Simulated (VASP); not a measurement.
## Hg2SeSBr2: single point with r2SCAN

The system is Hg2SeSBr2.

```
Hg Br Se S
1.0
     6.62487    0.03245    0.11578
     0.02224    4.49400   -0.04028
    -0.05321   -0.08329    8.72685
Hg Br Se S
2 2 1 1
Direct
  0.04757 0.25237 0.19138
  0.96944 0.71455 0.80459
  0.73124 0.22884 0.01928
  0.28881 0.75206 0.94453
  0.32292 0.17969 0.35676
  0.63080 0.76584 0.59363
```

```json
{
 "Program": "VASP 6.6.1",
 "Task": "single point",
 "Functional": "r2SCAN",
 "Potentials or basis": "VASP PAW PBE potentials, release 64 (Hg, Br, Se, S)",
 "Cutoff": "440 eV",
 "k mesh": "3 × 4 × 2",
 "Occupations": "fermi-dirac, width 0.1 eV",
 "Spin": "no spin polarisation",
 "Dipole correction": "no",
 "Further INCAR settings": "ALGO = Normal; EDIFF = 1e-06; NBANDS = 34"
}
```

```
Pressure               : -2.2 GPa
Largest force          : 2.438 eV/Å
Band gap on the k mesh : zero (bands 25 and 26 overlap by 0.19 eV)
```

Forces on the atoms (eV/Å):
```
Hg  -1.035 -0.132 -0.784
Hg  -1.965  0.225 -1.427
Br   0.756  0.188  0.269
Br   0.089 -0.086  0.087
Se   0.758  0.081  0.757
S    1.397 -0.276  1.098
```

Stress tensor (GPa, compression positive):
```
-3.04 -0.09 -1.55
-0.09 -1.37  0.12
-1.55  0.12 -2.21
```

Levels at points of the mesh, in eV from the Fermi level:
| k point | band 23 | band 24 | band 25 | band 26 | band 27 | band 28 |
| --- | --- | --- | --- | --- | --- | --- |
| (0.00, 0.00, 0.00) | -0.28 | -0.22 | -0.11 | 0.28 | 1.48 | 3.01 |
| (0.00, 0.50, 0.00) | -0.65 | -0.33 | -0.18 | -0.09 | 2.08 | 3.37 |
| (0.00, 0.00, 0.50) | -0.49 | -0.15 | -0.12 | 0.32 | 1.78 | 2.95 |
| (0.00, 0.50, 0.50) | -0.67 | -0.37 | -0.20 | -0.05 | 2.10 | 3.29 |

It took 8.5 min on 1 thread of Intel Xeon 8481C, with other jobs on the host, peak memory 0.38 GiB.

Caveat: the k points lie up to 0.36 Å⁻¹ apart; the PAW data sets were made with another functional, which shifts forces and pressure a little; spin-orbit coupling is left out, which moves the levels of the heavy elements.
